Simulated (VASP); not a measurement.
# MgO (Fm-3m) in VASP: single point with PBE

Aim: the single point of MgO with PBE.

Program: VASP 6.6.1. These are calculated values, not measurements. Logs are shortened: lines on timing, memory, paths and dates and some standing lists are left out, and cuts for length are marked.

**1. The cell of the first run**

The structure is cubic, space group Fm-3m (No. 225). Conventional cell: a = 4.254 Å, b = 4.254 Å, c = 4.254 Å, α = 90.00°, β = 90.00°, γ = 90.00°. Mg (site symmetry m-3m) has 6 O at 2.13 Å within 2.8 Å. Within 2.8 Å of O (site symmetry m-3m) lie 6 Mg at 2.13 Å.

**2. Single point, PBE**

Input file INCAR:

```
PREC = Accurate
ENCUT = 600
EDIFF = 1E-6
ISMEAR = -1
SIGMA = 0.01
LREAL = Auto
LASPH = True
NELM = 120
ALGO = Normal
ISIF = 2
LWAVE = False
LCHARG = True
GGA = PE
LELF = True
LVHAR = True
NBANDS = 86
GGA_COMPAT = False
```

Input file KPOINTS:

```
Automatic mesh
0
Gamma
  1 1 1
  0.25 0.25 0.25
```

Input file POSCAR:

```
MgO
1.0
   -4.2543812300      4.2543812300      4.2543812300
    4.2543812300     -4.2543812300      4.2543812300
    4.2543812300      4.2543812300     -4.2543812300
Mg O
16 16
Direct
    0.0000000000      0.0000000000      0.0000000000
    0.0000000000      0.2500000000      0.7500000000
    0.0000000000      0.5000000000      0.5000000000
    0.0000000000      0.7500000000      0.2500000000
    0.2500000000      0.0000000000      0.7500000000
    0.2500000000      0.2500000000      0.5000000000
    0.2500000000      0.5000000000      0.2500000000
    0.2500000000      0.7500000000      0.0000000000
    0.5000000000      0.0000000000      0.5000000000
    0.5000000000      0.2500000000      0.2500000000
    0.5000000000      0.5000000000      0.0000000000
    0.5000000000      0.7500000000      0.7500000000
    0.7500000000      0.0000000000      0.2500000000
    0.7500000000      0.2500000000      0.0000000000
    0.7500000000      0.5000000000      0.7500000000
    0.7500000000      0.7500000000      0.5000000000
    0.0000000000      0.0000000000      0.5000000000
    0.0000000000      0.2500000000      0.2500000000
    0.0000000000      0.5000000000      0.0000000000
    0.0000000000      0.7500000000      0.7500000000
    0.2500000000      0.0000000000      0.2500000000
    0.2500000000      0.2500000000      0.0000000000
    0.2500000000      0.5000000000      0.7500000000
    0.2500000000      0.7500000000      0.5000000000
    0.5000000000      0.0000000000      0.0000000000
    0.5000000000      0.2500000000      0.7500000000
    0.5000000000      0.5000000000      0.5000000000
    0.5000000000      0.7500000000      0.2500000000
    0.7500000000      0.0000000000      0.7500000000
    0.7500000000      0.2500000000      0.5000000000
    0.7500000000      0.5000000000      0.2500000000
    0.7500000000      0.7500000000      0.0000000000
```

Potentials or basis: VASP PAW PBE potentials, release 64 (Mg, O).

Command:

```sh
$ cat potpaw_PBE.64/Mg/POTCAR potpaw_PBE.64/O/POTCAR > POTCAR
$ mpirun -np 1 vasp_std > vasp.out
```

OUTCAR:

```text
PREC = Accurate
   ENCUT = 600
   EDIFF = 1E-6
   ISMEAR = -1
   LREAL = Auto
   LASPH = True
   NELM = 120
   ISIF = 2
   GGA = PE

 ion  position               nearest neighbor table
   1  0.000  0.000  0.000-  18 2.13  20 2.13  21 2.13  22 2.13  29 2.13  32 2.13  10 3.01  13 3.01
                            14 3.01   2 3.01   4 3.01   5 3.01   6 3.01   7 3.01   8 3.01  16 3.01
   2  0.000  0.250  0.750-  17 2.13  19 2.13  22 2.13  23 2.13  29 2.13  30 2.13  11 3.01  14 3.01
                            15 3.01   1 3.01   3 3.01   5 3.01   6 3.01   7 3.01   8 3.01  13 3.01
   3  0.000  0.500  0.500-  18 2.13  20 2.13  23 2.13  24 2.13  30 2.13  31 2.13  12 3.01  15 3.01
                            16 3.01   2 3.01   4 3.01   5 3.01   6 3.01   7 3.01   8 3.01  14 3.01
   4  0.000  0.750  0.250-  17 2.13  19 2.13  21 2.13  24 2.13  31 2.13  32 2.13   9 3.01  13 3.01
                            16 3.01   1 3.01   3 3.01   5 3.01   6 3.01   7 3.01   8 3.01  15 3.01
   5  0.250  0.000  0.750-  17 2.13  20 2.13  22 2.13  24 2.13  25 2.13  26 2.13  11 3.01  12 3.01
                            14 3.01   1 3.01   2 3.01   6 3.01   8 3.01   9 3.01  10 3.01   4 3.01
   6  0.250  0.250  0.500-  17 2.13  18 2.13  21 2.13  23 2.13  26 2.13  27 2.13  11 3.01  12 3.01
                            15 3.01   2 3.01   3 3.01   5 3.01   7 3.01   9 3.01  10 3.01   1 3.01
   7  0.250  0.500  0.250-  18 2.13  19 2.13  22 2.13  24 2.13  27 2.13  28 2.13  11 3.01  12 3.01
                            16 3.01   3 3.01   4 3.01   6 3.01   8 3.01   9 3.01  10 3.01   2 3.01
   8  0.250  0.750  0.000-  19 2.13  20 2.13  21 2.13  23 2.13  25 2.13  28 2.13  11 3.01  12 3.01
                            13 3.01   1 3.01   4 3.01   5 3.01   7 3.01   9 3.01  10 3.01   3 3.01
   9  0.500  0.000  0.500-  21 2.13  24 2.13  26 2.13  28 2.13  29 2.13  30 2.13  14 3.01  15 3.01
                            16 3.01   2 3.01   5 3.01   6 3.01  10 3.01  12 3.01  13 3.01   8 3.01
  10  0.500  0.250  0.250-  21 2.13  22 2.13  25 2.13  27 2.13  30 2.13  31 2.13  14 3.01  15 3.01
                            16 3.01   3 3.01   6 3.01   7 3.01   9 3.01  11 3.01  13 3.01   5 3.01
  11  0.500  0.500  0.000-  22 2.13  23 2.13  26 2.13  28 2.13  31 2.13  32 2.13  14 3.01  15 3.01
                            16 3.01   4 3.01   7 3.01   8 3.01  10 3.01  12 3.01  13 3.01   6 3.01
  12  0.500  0.750  0.750-  23 2.13  24 2.13  25 2.13  27 2.13  29 2.13  32 2.13  14 3.01  15 3.01
                            16 3.01   1 3.01   5 3.01   8 3.01   9 3.01  11 3.01  13 3.01   7 3.01
  13  0.750  0.000  0.250-  17 2.13  18 2.13  25 2.13  28 2.13  30 2.13  32 2.13  10 3.01  14 3.01
                            16 3.01   1 3.01   2 3.01   3 3.01   4 3.01   6 3.01   9 3.01  12 3.01
  14  0.750  0.250  0.000-  18 2.13  19 2.13  25 2.13  26 2.13  29 2.13  31 2.13  11 3.01  13 3.01
                            15 3.01   1 3.01   2 3.01   3 3.01   4 3.01   7 3.01  10 3.01   9 3.01
  15  0.750  0.500  0.750-  19 2.13  20 2.13  26 2.13  27 2.13  30 2.13  32 2.13  12 3.01  14 3.01
                            16 3.01   1 3.01   2 3.01   3 3.01   4 3.01   8 3.01  11 3.01  10 3.01
  16  0.750  0.750  0.500-  17 2.13  20 2.13  27 2.13  28 2.13  29 2.13  31 2.13  12 3.01  13 3.01
                            15 3.01   1 3.01   2 3.01   3 3.01   4 3.01   5 3.01   9 3.01  11 3.01
  17  0.000  0.000  0.500-   2 2.13   4 2.13   5 2.13   6 2.13  13 2.13  16 2.13
  18  0.000  0.250  0.250-   1 2.13   3 2.13   6 2.13   7 2.13  13 2.13  14 2.13
  19  0.000  0.500  0.000-   2 2.13   4 2.13   7 2.13   8 2.13  14 2.13  15 2.13
  20  0.000  0.750  0.750-   1 2.13   3 2.13   5 2.13   8 2.13  15 2.13  16 2.13
  21  0.250  0.000  0.250-   1 2.13   4 2.13   6 2.13   8 2.13   9 2.13  10 2.13
  22  0.250  0.250  0.000-   1 2.13   2 2.13   5 2.13   7 2.13  10 2.13  11 2.13
[... 8 lines left out ...]
  31  0.750  0.500  0.250-   3 2.13   4 2.13  10 2.13  11 2.13  14 2.13  16 2.13
  32  0.750  0.750  0.000-   1 2.13   4 2.13  11 2.13  12 2.13  13 2.13  15 2.13

  LATTYP: Found a body centered cubic cell.
 ALAT       =     8.5087624600

  Lattice vectors:

 A1 = (  -4.2543812300,   4.2543812300,   4.2543812300)
 A2 = (   4.2543812300,  -4.2543812300,   4.2543812300)
 A3 = (   4.2543812300,   4.2543812300,  -4.2543812300)

Analysis of symmetry for initial positions (statically):
=====================================================================
 Subroutine PRICEL returns following result:

  LATTYP: Found a face centered cubic cell.
 ALAT       =     4.2543812300

  Lattice vectors:

 A1 = (   2.1271906150,  -2.1271906150,   0.0000000000)
 A2 = (   0.0000000000,  -2.1271906150,  -2.1271906150)
 A3 = (   2.1271906150,   0.0000000000,  -2.1271906150)

  16 primitive cells build up your supercell.

 Routine SETGRP: Setting up the symmetry group for a
 body centered cubic supercell.

 Subroutine GETGRP returns: Found 48 space group operations
 (whereof 48 operations were pure point group operations)
 out of a pool of 48 trial point group operations.

The static configuration has the point symmetry O_h .

Analysis of symmetry for dynamics (positions and initial velocities):
=====================================================================
 Subroutine PRICEL returns following result:

  LATTYP: Found a face centered cubic cell.
 ALAT       =     4.2543812300

  Lattice vectors:

 A1 = (   2.1271906150,  -2.1271906150,   0.0000000000)
 A2 = (   0.0000000000,  -2.1271906150,  -2.1271906150)
 A3 = (   2.1271906150,   0.0000000000,  -2.1271906150)

  16 primitive cells build up your supercell.

 Routine SETGRP: Setting up the symmetry group for a
 body centered cubic supercell.

 Subroutine GETGRP returns: Found 48 space group operations
 (whereof 48 operations were pure point group operations)
 out of a pool of 48 trial point group operations.

The dynamic configuration has the point symmetry O_h .

 Subroutine INISYM returns: Found 48 space group operations
 (whereof 48 operations are pure point group operations),
 and found    16 'primitive' translations

----------------------------------------------------------------------------------------

                                     Primitive cell

  volume of cell :      19.2508

  direct lattice vectors                    reciprocal lattice vectors
     2.127190615 -2.127190615  0.000000000     0.235051808 -0.235051808  0.235051808
     0.000000000 -2.127190615 -2.127190615    -0.235051808 -0.235051808 -0.235051808
     2.127190615  0.000000000 -2.127190615     0.235051808  0.235051808 -0.235051808

  length of vectors
     3.008301817  3.008301817  3.008301817     0.407121674  0.407121674  0.407121674

  position of ions in fractional coordinates (direct lattice)
     0.000000000  0.000000000  0.000000000
     0.500000000  0.500000000  0.500000000

  ion indices of the primitive-cell ions
   primitive index   ion index
                 1           1
                 2          29

----------------------------------------------------------------------------------------

 KPOINTS: Automatic mesh

Automatic generation of k-mesh.
 Grid dimensions read from file:
 generate k-points for:    1    1    1

 Generating k-lattice:

  Cartesian coordinates                     Fractional coordinates (reciprocal lattice)
     0.000000000  0.117525904  0.117525904     1.000000000  0.000000000  0.000000000
     0.117525904  0.000000000  0.117525904     0.000000000  1.000000000  0.000000000
     0.117525904  0.117525904  0.000000000     0.000000000  0.000000000  1.000000000

  Length of vectors
     0.166206727  0.166206727  0.166206727

  Shift w.r.t. Gamma in fractional coordinates (k-lattice)
     0.250000000  0.250000000  0.250000000

 Subroutine IBZKPT returns following result:
 ===========================================

 Found      1 irreducible k-points:

 Following reciprocal coordinates:
            Coordinates               Weight
  0.250000  0.250000  0.250000      2.000000
   k-points           NKPTS =      1   k-points in BZ     NKDIM =      1   number of bands    NBANDS=     86
   number of dos      NEDOS =    301   number of ions     NIONS =     32
   total plane-waves  NPLWV = 216000
   dimension x,y,z NGX =    60 NGY =   60 NGZ =   60
   dimension x,y,z NGXF=   120 NGYF=  120 NGZF=  120
   ions per type =              16  16
   NGX,Y,Z   is equivalent  to a cutoff of  13.54, 13.54, 13.54 a.u.
   NGXF,Y,Z  is equivalent  to a cutoff of  27.07, 27.07, 27.07 a.u.
 SYSTEM =  unknown system
   PREC   = accura    normal or accurate (medium, high low for compatibility)
   ISTART =      0    job   : 0-new  1-cont  2-samecut
   ICHARG =      2    charge: 1-file 2-atom 10-const
   ISPIN  =      1    spin polarized calculation?
   LNONCOLLINEAR =      F non collinear calculations
   LSORBIT =      F    spin-orbit coupling
   LASPH  =      T    aspherical Exc in radial PAW
   ENCUT  =  600.0 eV  44.10 Ry    6.64 a.u.  14.72 14.72 14.72*2*pi/ulx,y,z
   NELM   =    120;   NELMIN=  2; NELMDL= -5     # of ELM steps
   EDIFF  = 0.1E-05   stopping-criterion for ELM
   LREAL  =      T    real-space projection
   EDIFFG = 0.1E-04   stopping-criterion for IOM
   NSW    =      0    number of steps for IOM
   IBRION =     -1    ionic relax: 0-MD 1-quasi-New 2-CG
   NFREE  =      0    steps in history (QN), initial steepest desc. (CG)
   ISIF   =      2    stress and relaxation
   ISYM   =      2    0-nonsym 1-usesym 2-fastsym
   POTIM  = 0.5000    time-step for ionic-motion
   TEBEG  =    0.0;   TEEND  =   0.0 temperature during run
   PSTRESS=    0.0 pullay stress
   NELECT =     128.0000    total number of electrons
   NUPDOWN=      -1.0000    fix difference up-down
   EMIN   =  10.00;   EMAX   =-10.00  energy-range for DOS
   EFERMI =   0.00;   METHOD = LEGACY
   ISMEAR =    -1;   SIGMA  =   0.01  broadening in eV -4-tet -1-fermi 0-gaus
   EFERMI_NEDOS =   21; number of points for ismear=-14 and -15
   IALGO  =     38    algorithm
   IMIX   =      4    mixing-type and parameters
     AMIX     =   0.40;   BMIX     =  1.00
     AMIX_MAG =   1.60;   BMIX_MAG =  1.00
  volume/ion in A,a.u.               =       9.63        64.96
  Fermi-wavevector in a.u.,A,eV,Ry     =   1.221673  2.308628 20.306500  1.492486
  Thomas-Fermi vector in A             =   2.356847
   LORBIT       =      0    0 simple, 1 ext, 2 COOP (PROOUT), +10 PAW based schemes
   GGA     = PE    functional components
   LHFCALC =     F    Hartree Fock is set to
   AEXX    =    0.0000 exact exchange contribution
   IVDW    =     0    specifies the selected vdW correction
   LEPSILON=     F    determine dielectric tensor
   LRPA    =     F    only Hartree local field effects (RPA)
 non-spin polarized calculation
  energy-cutoff  :      600.00
  volume of cell :      308.01
 maximum number of plane-waves:     10336
 NGX is ok and might be reduce to    60

 number of electron     128.0000054 magnetization

 Free energy of the ion-electron system (eV)
  ---------------------------------------------------
  ext. energy  EPLUGINS =         0.00000000
  ---------------------------------------------------
  free energy    TOTEN  =      -190.53413103 eV

  energy without entropy =     -190.53413103  energy(sigma->0) =     -190.53413103

 E-fermi :   2.9186     XC(G=0): -10.9350

 val. band max:        2.6512095338   @ k =   0.2500   0.2500   0.2500
 cond. band min:       9.7868115065   @ k =   0.2500   0.2500   0.2500
 fundamental gap:      7.1356019728
 Fermi energy:         2.9186493332

 k-point     1 :       0.2500    0.2500    0.2500
  band No.  band energies     occupation
      1     -13.5824      2.00000
      2     -13.5824      2.00000
      3     -13.5824      2.00000
      4     -13.5824      2.00000
      5     -12.8131      2.00000
      6     -12.8131      2.00000
[... 68 lines left out ...]
     75      12.4573      0.00000
     76      12.4573      0.00000
 [bands above 76 left out]

------------------------ aborting loop because EDIFF is reached ----------------------------------------

  FORCE on cell =-STRESS in cart. coord.  units (eV):
  Direction    XX          YY          ZZ          XY          YZ          ZX
  --------------------------------------------------------------------------------------
  -------------------------------------------------------------------------------------
  Total       -1.8203242     -1.8203242     -1.8203242     -0.0000000     -0.0000000      0.0000000
  in kB       -9.4686948     -9.4686948     -9.4686948     -0.0000000     -0.0000000      0.0000000
  external PRESSURE =      -9.4686948 kB  Pullay stress =       0.0000000 kB

 VOLUME and BASIS-vectors are now :
 -----------------------------------------------------------------------------
  energy-cutoff  :      600.00
  volume of cell :      308.01
      direct lattice vectors                 reciprocal lattice vectors
    -4.254381230  4.254381230  4.254381230     0.000000000  0.117525904  0.117525904
     4.254381230 -4.254381230  4.254381230     0.117525904  0.000000000  0.117525904
     4.254381230  4.254381230 -4.254381230     0.117525904  0.117525904  0.000000000

 POSITION                                       TOTAL-FORCE (eV/Angst)
 -----------------------------------------------------------------------------------
      0.00000      0.00000      0.00000        -0.000000     -0.000000      0.000000
      4.25438      2.12719     -2.12719        -0.000000      0.000000     -0.000000
      4.25438      0.00000      0.00000        -0.000000     -0.000000      0.000000
      4.25438     -2.12719      2.12719        -0.000000      0.000000      0.000000
      2.12719      4.25438     -2.12719        -0.000000      0.000000      0.000000
      2.12719      2.12719      0.00000         0.000000     -0.000000      0.000000
[... 24 lines left out ...]
      0.00000      2.12719      4.25438         0.000000      0.000000     -0.000000
      0.00000      0.00000      6.38157         0.000000     -0.000000     -0.000000
 -----------------------------------------------------------------------------------
    total drift:                               -0.000000     -0.000000      0.000000

  FREE ENERGIE OF THE ION-ELECTRON SYSTEM (eV)
  ---------------------------------------------------
  free  energy   TOTEN  =      -190.5341310325 eV

  energy  without entropy=     -190.5341310325  energy(sigma->0) =     -190.53413103
```

Wall time 1.7 min (1 thread of Intel Xeon 8481C, shared host); peak memory 0.46 GiB.

What came out:

- Free energy: -190.5341 eV
- Pressure: -0.9 GPa
- Band gap on the k mesh: 7.14 eV

Levels at points of the mesh, in eV from the valence-band top:
| k point | band 62 | band 63 | band 64 | band 65 | band 66 | band 67 |
| --- | --- | --- | --- | --- | --- | --- |
| (0.25, 0.25, 0.25) | 0.00 | 0.00 | 0.00 | 7.14 | 7.14 | 7.14 |

Caveat: the k points lie up to 1.04 Å⁻¹ apart; a shifted mesh leaves out Γ, where band edges can lie. A k mesh can miss the band edges.
